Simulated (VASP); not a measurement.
# SmNb (P4/nmm) in VASP: notebook, part 2 of 2

VASP 6.6.1. Earlier steps stand in the parts before.

## Step 3: Single point, PBE, collinear spin

This run uses another cell than the first one, of 25.44 Å³/atom.

Contents of INCAR:

```
SYSTEM = SmNb
PREC = Accurate
ENCUT = 500
EDIFF = 1E-6
ISMEAR = 0
SIGMA = 0.1
LREAL = .FALSE.
LASPH = .TRUE.
NELM = 200
ALGO = Normal
ISIF = 2
LWAVE = .FALSE.
LCHARG = .FALSE.
ISPIN = 2
MAGMOM = 0 0 1 1
LORBIT = 11
LMAXMIX = 6
GGA = PE
NBANDS = 36
GGA_COMPAT = .FALSE.
```

Contents of KPOINTS:

```
regular mesh
0
G
  6 6 2
  0 0 0
```

Contents of POSCAR:

```
SmNb
1.0
    3.5059919068      0.0000000000      0.0000000000
    0.0000000000      3.5059919068      0.0000000000
    0.0000000000      0.0000000000      8.2770732287
Sm Nb
2 2
Direct
    0.5000000000      0.0000000000      0.8241326400
    0.0000000000      0.5000000000      0.1758673600
    0.5000000000      0.0000000000      0.4212517589
    0.0000000000      0.5000000000      0.5787482411
```

Potentials or basis: VASP PAW PBE potentials, release 64 (Sm_3, Nb_sv), 4f in core.

On the command line:

```bash
$ cat potpaw_PBE.64/Sm_3/POTCAR potpaw_PBE.64/Nb_sv/POTCAR > POTCAR
$ mpirun -np 1 vasp_std > vasp.out
```

OUTCAR:

```text
SYSTEM = SmNb
   PREC = Accurate
   ENCUT = 500
   EDIFF = 1E-6
   ISMEAR = 0
   LREAL = .FALSE.
   LASPH = .TRUE.
   NELM = 200
   ISIF = 2
   ISPIN = 2
   LORBIT = 11
   GGA = PE

 ion  position               nearest neighbor table
   1  0.500  0.000  0.824-   4 3.20   4 3.20   4 3.20   4 3.20   3 3.33
   2  0.000  0.500  0.176-   3 3.20   3 3.20   3 3.20   3 3.20   4 3.33
   3  0.500  0.000  0.421-   4 2.80   4 2.80   4 2.80   4 2.80   2 3.20   2 3.20   2 3.20   2 3.20
                             1 3.33
   4  0.000  0.500  0.579-   3 2.80   3 2.80   3 2.80   3 2.80   1 3.20   1 3.20   1 3.20   1 3.20
                             2 3.33

  LATTYP: Found a simple tetragonal cell.
 ALAT       =     3.5059919068
 C/A-ratio  =     2.3608363763

  Lattice vectors:

 A1 = (   3.5059919068,   0.0000000000,   0.0000000000)
 A2 = (   0.0000000000,   3.5059919068,   0.0000000000)
 A3 = (   0.0000000000,   0.0000000000,   8.2770732287)

Analysis of symmetry for initial positions (statically):
=====================================================================
[... 1767 lines left out ...]
  --------------------------------------------------------------------------------------
  -------------------------------------------------------------------------------------
  Total        0.2073936      0.2073936      0.4346797      0.0000000      0.0000000      0.0000000
  in kB        3.2659328      3.2659328      6.8451245      0.0000000      0.0000000      0.0000000
  external PRESSURE =       4.4589967 kB  Pullay stress =       0.0000000 kB

 VOLUME and BASIS-vectors are now :
 -----------------------------------------------------------------------------
  energy-cutoff  :      500.00
  volume of cell :      101.74
      direct lattice vectors                 reciprocal lattice vectors
     3.505991907  0.000000000  0.000000000     0.285225986  0.000000000  0.000000000
     0.000000000  3.505991907  0.000000000     0.000000000  0.285225986  0.000000000
     0.000000000  0.000000000  8.277073229     0.000000000  0.000000000  0.120815652

 POSITION                                       TOTAL-FORCE (eV/Angst)
 -----------------------------------------------------------------------------------
      1.75300      0.00000      6.82141         0.000000      0.000000      0.070610
      0.00000      1.75300      1.45567        -0.000000      0.000000     -0.070610
      1.75300      0.00000      3.48673        -0.000000      0.000000      0.090884
      0.00000      1.75300      4.79034         0.000000     -0.000000     -0.090884
 -----------------------------------------------------------------------------------
    total drift:                                0.000000      0.000000      0.000000

  FREE ENERGIE OF THE ION-ELECTRON SYSTEM (eV)
  ---------------------------------------------------
  free  energy   TOTEN  =       -28.9486288941 eV

  energy  without entropy=      -28.9184777539  energy(sigma->0) =      -28.93355332

 total charge

# of ion       s       p       d       tot
------------------------------------------
    1        2.220   5.893   1.051   9.164
    2        2.220   5.893   1.051   9.164
    3        2.225   5.966   2.522  10.713
    4        2.225   5.966   2.522  10.713
--------------------------------------------------
tot          8.891  23.718   7.146  39.754

 magnetization (x)

# of ion       s       p       d       tot
------------------------------------------
    1       -0.000  -0.000  -0.000  -0.000
    2       -0.000  -0.000  -0.000  -0.000
    3        0.000  -0.000  -0.000  -0.000
    4        0.000  -0.000  -0.000  -0.000
--------------------------------------------------
tot         -0.000  -0.000  -0.001  -0.001
```

OSZICAR:

```text
N       E                     dE             d eps       ncg     rms          rms(c)
DAV:   1     0.528663365333E+03    0.52866E+03   -0.24374E+04  2880   0.128E+03
DAV:   2     0.443523181745E+01   -0.52423E+03   -0.50454E+03  3392   0.467E+02
DAV:   3    -0.282255474864E+02   -0.32661E+02   -0.31178E+02  4904   0.914E+01
DAV:   4    -0.298483582620E+02   -0.16228E+01   -0.16014E+01  4456   0.180E+01
DAV:   5    -0.299542392137E+02   -0.10588E+00   -0.10572E+00  4684   0.411E+00    0.119E+01
DAV:   6    -0.289031019526E+02    0.10511E+01   -0.28671E+00  4032   0.958E+00    0.458E+00
DAV:   7    -0.289250090314E+02   -0.21907E-01   -0.67916E-01  4272   0.399E+00    0.303E+00
DAV:   8    -0.289350913305E+02   -0.10082E-01   -0.11454E-01  4360   0.187E+00    0.159E+00
DAV:   9    -0.289432275609E+02   -0.81362E-02   -0.36380E-02  4084   0.991E-01    0.932E-01
DAV:  10    -0.289477042119E+02   -0.44767E-02   -0.15221E-02  4408   0.881E-01    0.404E-01
DAV:  11    -0.289485115920E+02   -0.80738E-03   -0.34085E-03  3752   0.315E-01    0.943E-02
DAV:  12    -0.289485642839E+02   -0.52692E-04   -0.52777E-04  4048   0.143E-01    0.513E-02
DAV:  13    -0.289486143094E+02   -0.50025E-04   -0.83972E-05  3992   0.507E-02    0.191E-02
DAV:  14    -0.289486267991E+02   -0.12490E-04   -0.16554E-05  3728   0.214E-02    0.841E-03
DAV:  15    -0.289486284165E+02   -0.16174E-05   -0.39584E-06  3044   0.996E-03    0.350E-03
DAV:  16    -0.289486288941E+02   -0.47756E-06   -0.13373E-06  2620   0.564E-03
   1 F= -.28948629E+02 E0= -.28933553E+02  d E =-.301511E-01  mag=    -0.0028
```

stdout:

```text
POSCAR found type information on POSCAR SmNb
 POSCAR found :  2 types and       4 ions
 scaLAPACK will be used
 LDA part: xc-table for (Slater+PW92), standard interpolation
 POSCAR, INCAR and KPOINTS ok, starting setup
 FFT: planning ... GRIDC
 FFT: planning ... GRID_SOFT
 FFT: planning ... GRID
 WAVECAR not read
 entering main loop
```

Run time: 75 s. Hardware: 1 thread of Intel Xeon 6975P-C (Granite Rapids), shared host; peak memory 0.3 GiB.

What came out:

- Free energy: -28.9486 eV
- Pressure: 0.4 GPa
- Largest force: 0.091 eV/Å
- Band gap on the k mesh: zero (filled and empty bands overlap)
- Net moment: 0.00 μB per cell
- Valence electrons inside the program's atomic spheres: Sm 9.16; Nb 10.71

Forces in eV/Å, atoms in the order of the input:
```
Sm   0.000  0.000  0.071
Sm   0.000  0.000 -0.071
Nb   0.000  0.000  0.091
Nb   0.000  0.000 -0.091
```

Stress tensor (GPa, compression positive):
```
0.33 0.00 0.00
0.00 0.33 0.00
0.00 0.00 0.68
```

Caveat: the k points lie up to 0.38 Å⁻¹ apart, too coarse for converged energies and pressures of a metal; the magnetic or orbital state may not be the lowest; the moments typed at the start vanished in this run; spin-orbit coupling is left out, which moves the levels of the heavy elements; the 4f electrons are frozen in the core, so they carry no moment and show no levels.
